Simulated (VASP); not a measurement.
# Mg in VASP: single point with PBEsol+D3(BJ)

Aim: the single point of Mg with PBEsol+D3(BJ).

Program: VASP 6.6.1. These are calculated values, not measurements. Logs are shortened: lines on timing, memory, paths and dates and some standing lists are left out, and cuts for length are marked.

### 1 The cell of the first run

The cell holds a slab with vacuum, 3 atoms: a = 3.117 Å, b = 3.117 Å, c = 25.082 Å, α = 90.00°, β = 90.00°, γ = 120.00°.

### 2 Single point, PBEsol+D3(BJ)

INCAR

```
SYSTEM = Mg
PREC = Accurate ; ENCUT = 520
EDIFF = 1E-6 ; ISMEAR = 1
SIGMA = 0.1 ; LREAL = .False.
LASPH = .True. ; NELM = 120
ALGO = Normal ; ISIF = 2
LWAVE = .False. ; LCHARG = .False.
LDIPOL = .True. ; IDIPOL = 3
DIPOL = 0.5 0.5 0.378 ; GGA = PS
IVDW = 12 ; NBANDS = 10
GGA_COMPAT = .False. ; NELMDL = -8
```

KPOINTS

```
regular mesh
0
Gamma
  12 12 1
  0 0 0
```

POSCAR

```
Mg
1.0
    3.1167675956      0.0000000000      0.0000000000
   -1.5583837978      2.6991999155      0.0000000000
    0.0000000000      0.0000000000     25.0818443096
Mg
3
Direct
    0.6666666667      0.3333333333      0.2790863349
    0.3333333333      0.6666666667      0.3790117912
    0.6666666667      0.3333333333      0.4766933074
```

Potentials or basis: VASP PAW PBE potentials, release 64 (Mg).

The run is started by

```console
$ cat potpaw_PBE.64/Mg/POTCAR > POTCAR
$ mpirun -np 1 vasp_std > vasp.out
```

OUTCAR:

```text
SYSTEM = Mg
   PREC = Accurate
   ENCUT = 520
   EDIFF = 1E-6
   ISMEAR = 1
   LREAL = .False.
   LASPH = .True.
   NELM = 120
   ISIF = 2
   GGA = PS
   IVDW = 12
   NELMDL = -8
 IVDW          = 12

 ion  position               nearest neighbor table
   1  0.667  0.333  0.279-   2 3.09   2 3.09   2 3.09
   2  0.333  0.667  0.379-   3 3.04   3 3.04   3 3.04   1 3.09   1 3.09   1 3.09
   3  0.667  0.333  0.477-   2 3.04   2 3.04   2 3.04

  LATTYP: Found a hexagonal cell.
 ALAT       =     3.1167675956
 C/A-ratio  =     8.0473899770

  Lattice vectors:

 A1 = (   3.1167675956,   0.0000000000,   0.0000000000)
 A2 = (  -1.5583837978,   2.6991999155,   0.0000000000)
 A3 = (   0.0000000000,   0.0000000000,  25.0818443096)

Analysis of symmetry for initial positions (statically):
=====================================================================
 Subroutine PRICEL returns:
 Original cell was already a primitive cell.

 Routine SETGRP: Setting up the symmetry group for a
 hexagonal supercell.

 Subroutine GETGRP returns: Found  6 space group operations
 (whereof  6 operations were pure point group operations)
 out of a pool of 24 trial point group operations.

The static configuration has the point symmetry C_3v.

Analysis of symmetry for dynamics (positions and initial velocities):
=====================================================================
 Subroutine PRICEL returns:
 Original cell was already a primitive cell.

 Routine SETGRP: Setting up the symmetry group for a
 hexagonal supercell.

 Subroutine GETGRP returns: Found  6 space group operations
 (whereof  6 operations were pure point group operations)
 out of a pool of 24 trial point group operations.

The dynamic configuration has the point symmetry C_3v.

 Subroutine INISYM returns: Found  6 space group operations
 (whereof  6 operations are pure point group operations),
 and found     1 'primitive' translations

----------------------------------------------------------------------------------------

                                     Primitive cell

  volume of cell :     211.0080

  direct lattice vectors                    reciprocal lattice vectors
     3.116767596  0.000000000  0.000000000     0.320845225  0.185240077  0.000000000
    -1.558383798  2.699199915  0.000000000     0.000000000  0.370480154  0.000000000
     0.000000000  0.000000000 25.081844310     0.000000000  0.000000000  0.039869476

[... 93 lines left out ...]
   EFERMI =   0.00;   METHOD = LEGACY
   ISMEAR =     1;   SIGMA  =   0.10  broadening in eV -4-tet -1-fermi 0-gaus
   EFERMI_NEDOS =   21; number of points for ismear=-14 and -15
   IALGO  =     38    algorithm
   IMIX   =      4    mixing-type and parameters
     AMIX     =   0.40;   BMIX     =  1.00
     AMIX_MAG =   1.60;   BMIX_MAG =  1.00
  volume/ion in A,a.u.               =      70.34       474.65
  Fermi-wavevector in a.u.,A,eV,Ry     =   0.499680  0.944259  3.397109  0.249680
  Thomas-Fermi vector in A             =   1.507301
   LORBIT       =      0    0 simple, 1 ext, 2 COOP (PROOUT), +10 PAW based schemes
   GGA     = PS    functional components
   LHFCALC =     F    Hartree Fock is set to
   AEXX    =    0.0000 exact exchange contribution
   IVDW    =    12    specifies the selected vdW correction
   LEPSILON=     F    determine dielectric tensor
   LRPA    =     F    only Hartree local field effects (RPA)
 non-spin polarized calculation
 Methfessel and Paxton  Order N= 1 SIGMA  =   0.10
  energy-cutoff  :      520.00
  volume of cell :      211.01
 maximum number of plane-waves:      5713
 NGX is ok and might be reduce to    24

 dipolmoment           0.000000      0.000000     -0.000034 electrons x Angstroem

 number of electron       6.0000000 magnetization

 dipolmoment           0.000000      0.000000      0.000070 electrons x Angstroem

 Free energy of the ion-electron system (eV)
  ---------------------------------------------------
  ext. energy  EPLUGINS =         0.00000000
  ---------------------------------------------------
  free energy    TOTEN  =        -4.44373946 eV

  energy without entropy =       -4.44303654  energy(sigma->0) =       -4.44350515

 E-fermi :  -1.6986     XC(G=0):  -3.3470

 val. band max:       -1.7057477266   @ k =   0.3333   0.3333   0.0000
 cond. band min:      -1.6539710489   @ k =   0.5000   0.0000   0.0000
 fundamental gap:      0.0517766777
 Fermi energy:        -1.6985644771

 k-point     1 :       0.0000    0.0000    0.0000
  band No.  band energies     occupation
      1      -8.4491      2.00000
      2      -7.0380      2.00000
      3      -4.7901      2.00000
      4      -2.5731      2.00000
      5       0.1108     -0.00000
      6       1.5792      0.00000
      7       2.0216      0.00000
      8       2.8448      0.00000
      9       2.8995      0.00000
     10       4.5795      0.00000
[... 222 lines left out ...]
 k-point    19 :       0.3333    0.3333    0.0000
  band No.  band energies     occupation
      1      -1.9589      2.00144
      2      -1.9357      2.00404
      3      -1.7057      1.12123
      4      -0.9906     -0.00000
      5      -0.6932     -0.00000
      6       0.5598      0.00000
      7       1.3648      0.00000
      8       2.3123      0.00000
      9       2.3884      0.00000
     10       3.6350      0.00000

------------------------ aborting loop because EDIFF is reached ----------------------------------------

 vacuum level on the upper side and lower side of the slab       (xc-potential included)        -0.031        -0.026

 Edisp (eV)   -0.56387

 E8    (eV) :    -0.3853

  FORCE on cell =-STRESS in cart. coord.  units (eV):
  Direction    XX          YY          ZZ          XY          YZ          ZX
  --------------------------------------------------------------------------------------
  -------------------------------------------------------------------------------------
  Total      -0.31223    -0.31223     0.81541    -0.00000    -0.00000     0.00000
  in kB      -2.37072    -2.37072     6.19141    -0.00000    -0.00000     0.00000
  external pressure =        0.48 kB  Pullay stress =        0.00 kB

 VOLUME and BASIS-vectors are now :
 -----------------------------------------------------------------------------
  energy-cutoff  :      520.00
  volume of cell :      211.01
      direct lattice vectors                 reciprocal lattice vectors
     3.116767596  0.000000000  0.000000000     0.320845225  0.185240077  0.000000000
    -1.558383798  2.699199915  0.000000000     0.000000000  0.370480154  0.000000000
     0.000000000  0.000000000 25.081844310     0.000000000  0.000000000  0.039869476

 POSITION                                       TOTAL-FORCE (eV/Angst)
 -----------------------------------------------------------------------------------
      1.55838      0.89973      7.00000        -0.000000      0.000000     -0.113559
     -0.00000      1.79947      9.50631         0.000000     -0.000000     -0.105081
      1.55838      0.89973     11.95635        -0.000000      0.000000      0.218640
 -----------------------------------------------------------------------------------
    total drift:                               -0.000000      0.000000     -0.000002

  FREE ENERGIE OF THE ION-ELECTRON SYSTEM (eV)
  ---------------------------------------------------
  free  energy   TOTEN  =        -5.0076068722 eV

  energy  without entropy=       -5.0069039439  energy(sigma->0) =       -5.00737256

 vacuum level on the upper side and lower side of the slab         2.008         2.009
```

Run time: 60 s. Hardware: 1 thread of Intel Xeon 8481C, shared host; peak memory 0.32 GiB.

Results:

```
Free energy                : -5.0076 eV
Largest force              : 0.219 eV/Å
Band gap on the k mesh     : zero (bands 3 and 4 overlap by 1.32 eV)
Dispersion energy per atom : -0.188 eV
```

Forces on the atoms (eV/Å):
```
Mg   0.000  0.000 -0.114
Mg   0.000  0.000 -0.105
Mg   0.000  0.000  0.219
```

Caveat: the PAW data sets were made with another functional, which shifts forces and pressure a little.

The gap in the log of VASP goes by the Fermi energy; the results here count the filled bands.